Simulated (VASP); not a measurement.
# ZrB: single point with PBE

ZrB:

```xyz
16
Lattice="0.0000 4.6500 -4.6500 -4.6500 0.0000 -4.6500 -4.6500 4.6500 0.0000" Properties=species:S:1:pos:R:3 pbc="T T T"
Zr   -2.3250    2.3250   -4.6500
Zr   -2.3250    0.0000   -2.3250
Zr    0.0000    2.3250   -2.3250
Zr    0.0000    0.0000    0.0000
Zr   -4.6500    4.6500   -4.6500
Zr   -4.6500    2.3250   -2.3250
Zr   -2.3250    4.6500   -2.3250
Zr   -2.3250    2.3250    0.0000
B    -4.6500    4.6500   -6.9750
B    -4.6500    2.3250   -4.6500
B    -2.3250    4.6500   -4.6500
B    -2.3250    2.3250   -2.3250
B    -6.9750    6.9750   -6.9750
B    -6.9750    4.6500   -4.6500
B    -4.6500    6.9750   -4.6500
B    -4.6500    4.6500   -2.3250
```

- Program: VASP 6.6.1
- Task: single point
- Functional: PBE
- Potentials or basis: VASP PAW PBE potentials, release 64 (Zr_sv, B)
- Cutoff: 500 eV
- k mesh: 4 × 4 × 4, shifted
- Occupations: gaussian, width 0.1 eV
- Spin: no spin polarisation

```
Pressure               : 34.8 GPa
Band gap on the k mesh : zero (bands 60 and 61 overlap by 2.15 eV)
```

Levels at points of the mesh, in eV from the Fermi level:
```csv
k point,band 55,band 56,band 57,band 58,band 59,band 60,band 61,band 62,band 63,band 64
"(0.12, 0.12, 0.12)",-1.10,-0.41,-0.41,-0.41,1.59,1.89,1.89,2.21,2.21,2.21
```

It took 44 min on 1 thread of Oxide Virtual Turin-like Processor, on a shared host, peak memory 1.1 GiB.

Caveat: the cell stands under pressure.
